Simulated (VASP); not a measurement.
The system is Al2SiF2.

```
CELL_PARAMETERS angstrom
-2.32849 2.32849 3.92357
2.32849 -2.32849 3.92357
2.32849 2.32849 -3.92357
ATOMIC_POSITIONS crystal
Al 0.75000 0.25000 0.50000
Al 0.25000 0.75000 0.50000
Si 0.00000 0.00000 0.00000
F 0.50000 0.00000 0.50000
F 0.00000 0.50000 0.50000
```

The cell was generated, and may not be a known phase.

```yaml
Program: VASP 6.6.1
Task: relaxation of cell and atoms
Functional: PBE
Potentials_or_basis: VASP PAW PBE potentials, release 64 (Al, Si, F)
Cutoff: 600 eV
k_mesh: 4 × 4 × 4
Occupations: gaussian, width 0.15 eV
Spin: no spin polarisation
```

At the start: pressure 2.3 GPa; volume 17.02 Å³/atom.

Problem. How do energy, volume and symmetry change on relaxing?

Solution. Over 11 steps the energy falls by 53.6 meV/atom and the volume is 16.74 Å³/atom (-1.6 %); space group I4/mmm (No. 139, to 0.1 Å) before and after.

The path:
| step | energy change (eV) | largest force (eV/Å) | pressure (GPa) | volume (Å³) |
| --- | --- | --- | --- | --- |
| 1 | 0.0000 | 0.0000 | 2.31 | 85.09 |
| 2 | -0.0591 | 0.0000 | -0.27 | 88.13 |
| 3 | -0.0653 | 0.0000 | -1.50 | 89.99 |
| 4 | -0.1001 | 0.0000 | -1.50 | 88.93 |
| 5 | -0.1978 | 0.0000 | -0.54 | 85.56 |
| 6 | -0.1754 | 0.0000 | 5.07 | 78.02 |
| 7 | -0.2422 | 0.0000 | 1.44 | 82.29 |
| 8 | -0.2416 | 0.0000 | 2.04 | 81.49 |
| 9 | -0.2593 | 0.0000 | 1.42 | 82.26 |
| 10 | -0.2644 | 0.0000 | 0.84 | 82.97 |
| 11 | -0.2681 | 0.0000 | 0.29 | 83.72 |

Final structure:
```
Al Si F
1.0
    -2.09784    2.09784    4.75574
     2.09784   -2.09784    4.75574
     2.09784    2.09784   -4.75574
Al Si F
2 1 2
Direct
  0.75000 0.25000 0.50000
  0.25000 0.75000 0.50000
  0.00000 0.00000 0.00000
  0.50000 0.00000 0.50000
  0.00000 0.50000 0.50000
```

Caveat: the k points lie up to 0.41 Å⁻¹ apart in the final cell, too coarse for converged energies and pressures of a metal.

Run time: the PBE cell relaxation behind this (5 atoms in its input) needed 3.2 min (wall time) on one MPI rank of Intel Xeon 8481C. Launch command: `mpirun -np 1 vasp_std > vasp.out`. The host was shared with other jobs, which can slow a run.
